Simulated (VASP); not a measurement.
Si12N16O (a cell with a defect), 29 atoms in the cell. The cell holds a defect, 29 atoms: a = 7.663 Å, b = 7.663 Å, c = 5.852 Å, α = 90.00°, β = 90.00°, γ = 120.00°. 

| Quantity | Value |
| --- | --- |
| Program | VASP 6.6.1 |
| Task | single point |
| Functional | PBE |
| Potentials or basis | VASP PAW PBE potentials, release 64 (Si, N_h, O_h) |
| Cutoff | 1000 eV |
| k mesh | 1 × 1 × 1, shifted |
| Occupations | fermi-dirac, width 0.01 eV |
| Spin | no spin polarisation |
| Dipole correction | no |
| Further INCAR settings | LREAL = Auto; ALGO = Normal; EDIFF = 1e-06; NBANDS = 87 |

Potentials or basis: VASP PAW PBE potentials, release 64 (Si, N_h, O_h).

Launch:

```sh
$ cat potpaw_PBE.64/Si/POTCAR potpaw_PBE.64/N_h/POTCAR potpaw_PBE.64/O_h/POTCAR > POTCAR
$ mpirun -np 1 vasp_std > vasp.out
```

Hardware: 1 thread of Intel(R) Xeon(R) Platinum 8375C CPU @ 2.90GHz (Ice Lake), on a shared host.

**Question.** Estimate the wall time of this run.

**Answer.** Wall time 10 min on 1 thread of Intel(R) Xeon(R) Platinum 8375C CPU @ 2.90GHz (Ice Lake) (shared host), peak memory 0.87 GiB. Counts: scf iterations 17, k points 6.
